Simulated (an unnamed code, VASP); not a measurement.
Co3Sn2: VASP beside the unnamed code

```
CELL_PARAMETERS angstrom
4.22299 0.00000 0.00000
-2.11150 3.65722 0.00000
0.00000 0.00000 5.06685
ATOMIC_POSITIONS crystal
Co 0.00000 0.00000 0.74636
Co 0.00000 0.00000 0.25364
Co 0.66667 0.33333 0.00000
Sn 0.66667 0.33333 0.50000
Sn 0.33333 0.66667 0.00000
```

Alike in both runs: task relaxation of cell and atoms; functional PBEsol; k mesh 1 × 1 × 1; occupations gaussian, width 0.1 eV; collinear spin.

```csv
,VASP,unnamed code
version,VASP 6.6.1,unnamed code
potentials or method,"VASP PAW PBE potentials, release 64 (Co, Sn_d)","scalar-relativistic, plane waves, PAW"
plane-wave cutoff (eV),600,420
valence electrons in the cell,55,79
```

```tsv
	VASP	unnamed code	unnamed code less VASP
net moment per atom (μB)	0.20	0.20	0.000
size of the moment on the site where the two differ most (μB)	0.07	0.03	-0.043
relaxed volume (Å³/atom)	18.60	18.77	+0.165
relaxed length of the cell vector where the two differ most in proportion (Å)	8.126	8.218	+0.0917
```

VASP's potentials were made for PBE, not for PBEsol. Site moments also hang on the region over which each program counts them. VASP's potentials hold 55 valence electrons a cell and the unnamed code's 79, so a difference there can come from the potentials and not from the codes.

The k mesh is coarse, so the values compare programs but aren't converged. Noted on VASP's run: the volume moved by over 15 %.

Cost of the runs:

- unnamed code: 87 s of wall time on 1 thread of an Intel Xeon at 2.5 GHz (Skylake/Cascade Lake), started by `dft run input.yaml --threads 1 --pin off --max-ram 2560MiB --backend cpu --events-out ev --progress --plain --runs-dir out`.

Each run was timed once on a shared host, so it is rough. The unnamed code's time covers its whole relaxation, of 26 steps. The unnamed code was a development build. These times show the scale of the cost.
